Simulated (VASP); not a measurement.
# Si11GeO23 (a cell with a defect) in VASP: a series of runs, part 2 of 2

VASP 6.6.1. Earlier steps stand in the parts before.

## (4) Single point, PBE

INCAR reads:

```
  ALGO = Normal
  EDIFF = 1E-6
  ENCUT = 520
  GGA = PE
  GGA_COMPAT = F
  ISIF = 2
  ISMEAR = -1
  LASPH = T
  LCHARG = F
  LREAL = Auto
  LWAVE = F
  NBANDS = 121
  NELM = 120
  PREC = Accurate
  SIGMA = 0.01
```

KPOINTS reads:

```
k-points
0
Gamma
  1 1 1
```

POSCAR reads:

```
Si11GeO23
1.0
   -2.5104095100      4.3481568300      5.5092742100
    5.0208190300      0.0000000000      5.5092742100
    5.0208190300      8.6963136500      0.0000000000
Si O Ge
11 23 1
Direct
    0.4345013489      0.8989419904      0.0477279234
    0.9013435103      0.4191955884      0.2914644252
    0.0116326891      0.0099618070      0.2258960892
    0.4900560376      0.4973811080     -0.0096020579
    0.0781588233      0.5922066112      0.4583858562
    0.5756550523      0.0833900163      0.2157352676
    0.4281089302      0.9003943755      0.5455626858
    0.9150582205      0.4213976754      0.7913128052
   -0.0063026064      0.0139150428      0.7294881459
    0.0566166706      0.6086199577      0.9615471766
    0.5765751146      0.0830431693      0.7084624849
    0.0034037874      0.4563371700      0.4007080401
    0.5174863793      0.9219841748      0.1708561955
    0.0361578507      0.8193526613      0.3668402639
    0.4835268770      0.3006579058      0.1249436659
    0.1958041333     -0.0337100051      0.0881191676
    0.6678328715      0.4296817501      0.3519793630
    0.4500179274      0.2992190579      0.6448701946
    0.8129616988      1.0455809349      0.1782344910
    0.5035967686      0.6677150511      0.0515028884
    1.0147842838      0.2006794497      0.2676782231
    0.4842317141      0.0643051502      0.3903959427
    0.9480934930      0.5816767959      0.1350225912
    0.0105906075      0.4534349433      0.9025314281
    0.5352046211      0.9153307299      0.6582340060
   -0.0277195983      0.8324274112      0.8760987089
    0.1914141287     -0.0476908414      0.6075371199
    0.6782234595      0.4585493278      0.8535843267
    0.2924547059      0.5667601053      0.9342462106
    0.8116151124      1.0729824960      0.6562822404
    0.4998538901      0.6831482172      0.5205167472
    1.0049736663      0.2002386260      0.7732976476
    0.5184906117      0.0324550999      0.8869597873
    0.9722232840      0.5761659729      0.6309409835
    0.4381198329      0.4954862654      0.4808114592
```

Potentials or basis: VASP PAW PBE potentials, release 64 (Si, O, Ge_d).

Launch:

```sh
$ cat potpaw_PBE.64/Si/POTCAR potpaw_PBE.64/O/POTCAR potpaw_PBE.64/Ge_d/POTCAR > POTCAR
$ mpirun -np 1 vasp_gam > vasp.out
```

OUTCAR:

```text
EDIFF = 1E-6
   ENCUT = 520
   GGA = PE
   ISIF = 2
   ISMEAR = -1
   LASPH = T
   LREAL = Auto
   NELM = 120
   PREC = Accurate

 ion  position               nearest neighbor table
   1  0.435  0.899  0.048-  33 1.62  20 1.62  16 1.63  13 1.63   3 3.06   6 3.09   4 3.11
   2  0.901  0.419  0.291-  17 1.62  21 1.63  23 1.64  12 1.66  10 3.10   3 3.13
   3  0.012  0.010  0.226-  21 1.62  19 1.62  16 1.63  14 1.65   1 3.06   2 3.13
   4  0.490  0.497  0.990-  29 1.62  15 1.63  20 1.63  28 1.63   1 3.11   8 3.12
   5  0.078  0.592  0.458-  14 1.62  34 1.62  12 1.63  35 2.61   8 3.11
   6  0.576  0.083  0.216-  15 1.63  22 1.63  19 1.63  13 1.63   7 3.08   1 3.09
   7  0.428  0.900  0.546-  31 1.61  27 1.62  25 1.64  22 1.64  11 3.07   6 3.08   9 3.14
   8  0.915  0.421  0.791-  32 1.62  24 1.62  28 1.63  34 1.65   5 3.11   4 3.12  10 3.12   9 3.14

   9  0.994  0.014  0.729-  27 1.62  32 1.62  30 1.63  26 1.63  11 3.05   8 3.14  10 3.14   7 3.14

  10  0.057  0.609  0.962-  26 1.63  29 1.63  23 1.63  24 1.63   2 3.10   8 3.12   9 3.14
  11  0.577  0.083  0.708-  18 1.62  33 1.63  30 1.64  25 1.64   9 3.05   7 3.07
  12  0.003  0.456  0.401-   5 1.63   2 1.66
  13  0.517  0.922  0.171-   1 1.63   6 1.63
  14  0.036  0.819  0.367-   5 1.62   3 1.65
  15  0.484  0.301  0.125-   6 1.63   4 1.63
  16  0.196  0.966  0.088-   3 1.63   1 1.63
  17  0.668  0.430  0.352-   2 1.62  35 1.80
[... 15 lines left out ...]
  33  0.518  0.032  0.887-   1 1.62  11 1.63
  34  0.972  0.576  0.631-   5 1.62   8 1.65
  35  0.438  0.495  0.481-  31 1.80  17 1.80  18 1.80   5 2.61

  LATTYP: Found a base centered monoclinic cell.
 ALAT       =    12.1085520629
 B/A-ratio  =     0.7181959996
 C/A-ratio  =     0.8293013073
 COS(beta)  =    -0.4146506542

  Lattice vectors:

 A1 = (   2.5104095100,  -4.3481568300,  -5.5092742100)
 A2 = (  -5.0208190300,   0.0000000000,  -5.5092742100)
 A3 = (   5.0208190300,   8.6963136500,   0.0000000000)

Analysis of symmetry for initial positions (statically):
=====================================================================
 Subroutine PRICEL returns:
 Original cell was already a primitive cell.

 Routine SETGRP: Setting up the symmetry group for a
 base centered monoclinic supercell.
[... 188 lines left out ...]
   AEXX    =    0.0000 exact exchange contribution
   IVDW    =     0    specifies the selected vdW correction
   LEPSILON=     F    determine dielectric tensor
   LRPA    =     F    only Hartree local field effects (RPA)
 non-spin polarized calculation
  energy-cutoff  :      520.00
  volume of cell :      481.10
 maximum number of plane-waves:      6470
 NGX is ok and might be reduce to    54
   NGX = 27   NGY = 27   NGZ = 37

 number of electron     195.9999997 magnetization

 Free energy of the ion-electron system (eV)
  ---------------------------------------------------
  ext. energy  EPLUGINS =         0.00000000
  ---------------------------------------------------
  free energy    TOTEN  =      -270.93046060 eV

  energy without entropy =     -270.93046060  energy(sigma->0) =     -270.93046060

 E-fermi :   1.1142     XC(G=0):  -8.8790

 val. band max:        0.8133734289   @ k =   0.0000   0.0000   0.0000
 cond. band min:       5.9013257366   @ k =   0.0000   0.0000   0.0000
 fundamental gap:      5.0879523077
 Fermi energy:         1.1141572834

 k-point     1 :       0.0000    0.0000    0.0000
  band No.  band energies     occupation
      1     -22.2229      2.00000
      2     -22.2085      2.00000
      3     -22.0123      2.00000
      4     -21.9776      2.00000
      5     -21.9655      2.00000
      6     -18.6322      2.00000
[... 102 lines left out ...]
    109       9.6758      0.00000
    110       9.7675      0.00000
 [bands above 110 left out]

------------------------ aborting loop because EDIFF is reached ----------------------------------------

  FORCE on cell =-STRESS in cart. coord.  units (eV):
  Direction    XX          YY          ZZ          XY          YZ          ZX
  --------------------------------------------------------------------------------------
  -------------------------------------------------------------------------------------
  Total       -0.4836787     -6.2729595     -2.9181740      1.4123371     -2.6679149      0.4846769
  in kB       -1.6107697    -20.8905039     -9.7182400      4.7034313     -8.8848155      1.6140938
  external PRESSURE =     -10.7398379 kB  Pullay stress =       0.0000000 kB

 VOLUME and BASIS-vectors are now :
 -----------------------------------------------------------------------------
  energy-cutoff  :      520.00
  volume of cell :      481.10
      direct lattice vectors                 reciprocal lattice vectors
    -2.510409510  4.348156830  5.509274210    -0.099585346  0.057495626  0.090756056
     5.020819030  0.000000000  5.509274210     0.099585346 -0.057495626  0.090756056
     5.020819030  8.696313650  0.000000000     0.049792673  0.086243439 -0.045378028

 POSITION                                       TOTAL-FORCE (eV/Angst)
 -----------------------------------------------------------------------------------
      3.66228      2.30434      7.34630        -0.031491     -0.014762      0.034268
      1.30535      6.45385      7.27521        -0.043413      0.077898      0.018716
      1.15500      2.01504      0.11897        -0.047906      0.028318     -0.043392
      6.23963     10.74365      5.44006         0.023644     -0.019845      0.009259
      5.07862      4.32611      3.69323        -0.050565      0.069210      0.050762
      0.05672      4.37914      3.63086        -0.001446     -0.012943      0.007690
[... 27 lines left out ...]
      3.61999      9.71424      8.53050        -0.013715      0.021689     -0.016245
      3.80195      6.08630      5.14349        -0.040095      0.026491      0.086044
 -----------------------------------------------------------------------------------
    total drift:                                0.003221      0.000158     -0.002036

  FREE ENERGIE OF THE ION-ELECTRON SYSTEM (eV)
  ---------------------------------------------------
  free  energy   TOTEN  =      -270.9304605969 eV

  energy  without entropy=     -270.9304605969  energy(sigma->0) =     -270.93046060
```

OSZICAR:

```text
N       E                     dE             d eps       ncg     rms          rms(c)
DAV:   1     0.217871313523E+04    0.21787E+04   -0.11125E+05   355   0.209E+03
DAV:   2     0.921030675560E+02   -0.20866E+04   -0.19292E+04   330   0.703E+02
DAV:   3    -0.279885492848E+03   -0.37199E+03   -0.36677E+03   275   0.212E+02
DAV:   4    -0.306958808941E+03   -0.27073E+02   -0.26955E+02   292   0.583E+01
DAV:   5    -0.307868965274E+03   -0.91016E+00   -0.90888E+00   324   0.111E+01    0.479E+01
DAV:   6    -0.270351008386E+03    0.37518E+02   -0.16036E+02   316   0.628E+01    0.209E+01
DAV:   7    -0.270912069785E+03   -0.56106E+00   -0.92483E+00   324   0.847E+00    0.879E+00
DAV:   8    -0.270901372688E+03    0.10697E-01   -0.72859E-01   324   0.366E+00    0.288E+00
DAV:   9    -0.270918340936E+03   -0.16968E-01   -0.18814E-01   324   0.175E+00    0.575E-01
DAV:  10    -0.270927892803E+03   -0.95519E-02   -0.18727E-02   284   0.471E-01    0.400E-01
DAV:  11    -0.270929898607E+03   -0.20058E-02   -0.35211E-03   364   0.285E-01    0.131E-01
DAV:  12    -0.270930346595E+03   -0.44799E-03   -0.59765E-04   292   0.101E-01    0.320E-02
DAV:  13    -0.270930449626E+03   -0.10303E-03   -0.16993E-04   292   0.471E-02    0.242E-02
DAV:  14    -0.270930457427E+03   -0.78009E-05   -0.20179E-05   356   0.222E-02    0.121E-02
DAV:  15    -0.270930460623E+03   -0.31966E-05   -0.66521E-06   276   0.104E-02    0.490E-03
DAV:  16    -0.270930460597E+03    0.26541E-07   -0.16905E-06   212   0.660E-03
   1 F= -.27093046E+03 E0= -.27093046E+03  d E =-.538246E-13
```

stdout:

```text
POSCAR found type information on POSCAR SiO Ge
 POSCAR found :  3 types and      35 ions
 scaLAPACK will be used
 LDA part: xc-table for (Slater+PW92), standard interpolation
 POSCAR, INCAR and KPOINTS ok, starting setup
 FFT: planning ... GRIDC
 FFT: planning ... GRID_SOFT
 FFT: planning ... GRID
 WAVECAR not read
 entering main loop
```

Run time: 100 s. Hardware: 1 thread of Intel Xeon 8481C, shared host; peak memory 0.52 GiB.

Results:

- Free energy: -270.9305 eV
- Pressure: -1.1 GPa
- Largest force: 0.176 eV/Å
- Band gap on the k mesh: 5.09 eV

Forces on the atoms (eV/Å):
```
Si  -0.031 -0.015  0.034
Si  -0.043  0.078  0.019
Si  -0.048  0.028 -0.043
Si   0.024 -0.020  0.009
Si  -0.051  0.069  0.051
Si  -0.001 -0.013  0.008
Si   0.071 -0.034  0.007
Si  -0.012  0.034 -0.005
Si  -0.028  0.003 -0.023
Si   0.006  0.004  0.008
Si   0.049 -0.033  0.023
O   -0.078  0.020  0.027
O   -0.018 -0.064  0.068
O   -0.007  0.000  0.000
O    0.015  0.066  0.064
O   -0.005  0.054 -0.015
O    0.069  0.090  0.001
O   -0.009 -0.172  0.036
O    0.042  0.055 -0.061
O    0.008 -0.074  0.043
O    0.035  0.033  0.010
O    0.001 -0.060 -0.029
O   -0.022  0.041 -0.026
O    0.008 -0.001 -0.006
O    0.035 -0.042  0.002
O   -0.036 -0.003 -0.019
O    0.025 -0.026  0.004
O   -0.012 -0.010 -0.003
O   -0.006  0.019 -0.029
O    0.062  0.020 -0.042
O   -0.076 -0.024 -0.089
O    0.004  0.020 -0.026
O    0.086 -0.090 -0.067
O   -0.014  0.022 -0.016
Ge  -0.040  0.026  0.086
```

Levels at points of the mesh, in eV from the valence-band top:
```csv
k point,band 96,band 97,band 98,band 99,band 100,band 101
"(0.00, 0.00, 0.00)",-0.33,-0.29,0.00,5.09,5.68,6.13
```

Caveat: the k points lie up to 0.92 Å⁻¹ apart.
